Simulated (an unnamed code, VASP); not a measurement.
# One calculation of HfO2, two programs

The input POSCAR:

```
HfO2
1.0
    4.8382036358      0.0000000000      0.0000000000
    0.0000000000      4.8382036358      0.0000000000
    0.0000000000      0.0000000000      3.2203479147
Hf O
2 4
Direct
   -0.0438452059      0.0438452059      0.0000000000
    0.5000000000      0.5000000000      0.5000000000
    0.1949191830      0.8050808170      0.5000000000
    0.3050808170      0.3050808170      0.0000000000
    0.6949191830      0.6949191830      0.0000000000
    0.8050808170      0.1949191830      0.5000000000
```

INCAR.step1

```
PREC = Accurate
ENCUT = 660
ISMEAR = 0
SIGMA = 0.05
LREAL = False
LASPH = True
NELM = 120
NBANDS = 31
GGA = PE
ALGO = Normal
EDIFF = 1E-5
LWAVE = True
LCHARG = False
GGA_COMPAT = False
```

Contents of INCAR.step2:

```
PREC = Accurate
ENCUT = 660
EDIFF = 1E-6
ISMEAR = 0
SIGMA = 0.05
LREAL = False
LASPH = True
NELM = 120
ALGO = Normal
ISIF = 2
LWAVE = False
LCHARG = False
METAGGA = R2SCAN
LMIXTAU = True
NBANDS = 31
ISTART = 1
GGA_COMPAT = False
```

File KPOINTS:

```
Automatic mesh
0
Gamma
  6 6 8
```

Input for the unnamed code:

```yaml
crystal:
  lattice:
    - [4.8382036358, 0.0, 0.0]
    - [0.0, 4.8382036358, 0.0]
    - [0.0, 0.0, 3.2203479147]
  atoms:
    - { symbol: Hf, position: [-0.0438452059, 0.0438452059, 0.0] }
    - { symbol: Hf, position: [0.5, 0.5, 0.5] }
    - { symbol: O, position: [0.194919183, 0.805080817, 0.5] }
    - { symbol: O, position: [0.305080817, 0.305080817, 0.0] }
    - { symbol: O, position: [0.694919183, 0.694919183, 0.0] }
    - { symbol: O, position: [0.805080817, 0.194919183, 0.5] }
basis:
  ecutwfc: 500
kpoints:
  mp_grid: { grid: [6, 6, 8] }
hamiltonian:
  xc: r2scan
scf:
  occupations: { method: gaussian, width: 0.05 }
output:
  forces: true
  stress: true
  eigenvalues: true
  write_density: true
  write_potential: true
  elf: true
  volumetric_format: npy
```

Alike in both runs: task single point; functional r2SCAN; k mesh 6 × 6 × 8; occupations gaussian, width 0.05 eV; no spin polarisation.

|  | VASP | unnamed code |
| --- | --- | --- |
| version | VASP 6.6.1 | unnamed code |
| potentials or method | VASP PAW PBE potentials, release 64 (Hf_pv, O) | scalar-relativistic, plane waves, PAW |
| plane-wave cutoff (eV) | 660 | 500 |
| valence electrons in the cell | 44 | 76 |

The unnamed code gave:

| Item | Value |
| --- | --- |
| gap on the k mesh at the Fermi level (eV) | 3.95 |
| least direct gap on the mesh (eV) | 3.95 |
| pressure (GPa) | 3.3 |
| traceless stress, the component that is largest in VASP (GPa) | 9.78 |
| rms of the force components (eV/Å) | 1.897 |

Q: What did VASP give for the same quantities?

A: gap on the k mesh at the Fermi level (eV): 3.91; least direct gap on the mesh (eV): 3.91; pressure (GPa): 0.1; traceless stress, the component that is largest in VASP (GPa): 9.21; rms of the force components (eV/Å): 1.891.

VASP's potentials were made for PBE, not for r2SCAN. Atom by atom the forces differ by 0.027 eV/Å (rms over components). VASP's potentials hold 44 valence electrons a cell and the unnamed code's 76, so a difference there can come from the potentials and not from the codes.

Spin-orbit coupling is off throughout.

Time and hardware:

- unnamed code: 78 s of wall time on 1 thread of an Intel Xeon Platinum 8259CL (Skylake/Cascade Lake), started by `dft run input.yaml --threads 1 --pin off --max-ram 2560MiB --backend cpu --events-out ev --progress --plain --runs-dir out`.

Each time is that of a single run on a shared host, so it is rough. A run may also have computed things that aren't shown. The unnamed code was a development build. These times show the scale of the cost.
